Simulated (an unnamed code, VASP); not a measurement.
Ru in VASP and in the unnamed code

The input INCAR:

```
SYSTEM = Ru
ALGO = Normal
EDIFF = 1E-6
EDIFFG = -0.05
ENCUT = 600
IBRION = 2
ISIF = 3
ISMEAR = 0
LASPH = .True.
LCHARG = .False.
LREAL = .False.
LWAVE = .False.
NELM = 60
NSW = 100
PREC = Accurate
SIGMA = 0.1
```

KPOINTS

```
k-points
0
Gamma
  9 9 6
  0 0 0
```

Contents of POSCAR:

```
Ru
1.0
    2.7078263400      0.0000000000      0.0000000000
   -1.3539131700      2.3450464000      0.0000000000
    0.0000000000      0.0000000000      4.2681017800
Ru
2
Direct
    0.3333333300      0.6666666700      0.2500000000
    0.6666666700      0.3333333300      0.7500000000
```

Input for the unnamed code:

```yaml
crystal:
  lattice:
    - [2.70782634, 0.0, 0.0]
    - [-1.35391317, 2.3450464, 0.0]
    - [0.0, 0.0, 4.26810178]
  atoms:
    - { symbol: Ru, position: [0.33333333, 0.66666667, 0.25] }
    - { symbol: Ru, position: [0.66666667, 0.33333333, 0.75] }
basis:
  ecutwfc: 420
kpoints:
  mp_grid: { grid: [9, 9, 6] }
hamiltonian:
  xc: lda
  pseudopotentials: { kind: paw, paw: { folder: soft_1 } }
scf:
  occupations: { method: gaussian, width: 0.1 }
output:
  forces: true
  stress: true
  eigenvalues: true
relax:
  adjacent_minimum: "off"
  f_tol: 0.05
  max_steps: 80
  cell: { stress_tol: 0.5 }
```

Alike in both runs: task relaxation of cell and atoms; functional LDA; k mesh 9 × 9 × 6; occupations gaussian, width 0.1 eV; no spin polarisation.

```csv
,VASP,unnamed code
version,VASP 6.6.1,unnamed code
potentials or method,"VASP PAW LDA potentials, release 64 (Ru_pv), cutoff 600 eV","scalar-relativistic, plane waves, PAW"
valence electrons in the cell,28,32
```

|  | VASP | unnamed code | unnamed code less VASP |
| --- | --- | --- | --- |
| gap on the k mesh at the Fermi level, each at its own relaxed structure (eV) | none | none | - |
| relaxed volume (Å³/atom) | 13.12 | 13.08 | -0.041 |
| relaxed cell length with the largest relative difference (Å) | 4.233 | 4.228 | -0.0047 |

LDA's correlation is that of Perdew and Zunger in VASP and of Perdew and Wang (1992) in the unnamed code. A gap of «none» marks a metal or a gap that the smearing closes. VASP's potentials hold 28 valence electrons a cell and the unnamed code's 32, so a difference there can come from the potentials and not from the codes.

How long it took:

|  | VASP | unnamed code |
| --- | --- | --- |
| wall time | not given | 2.1 s |
| run on | 1 core | 4 threads |
| processor | AMD EPYC 9R45 (Zen 5) | Arm Neoverse V2 |
| launch command | `mpirun -np 1 vasp_std > vasp.out` | `dft run input.yaml --threads 4 --pin off --max-ram 10240MiB --backend cpu --events-out ev --progress --plain --runs-dir out` |

Each time is that of a single run on a shared host, so it is rough. The unnamed code's time covers its whole relaxation, of 5 steps. The unnamed code was a development build.
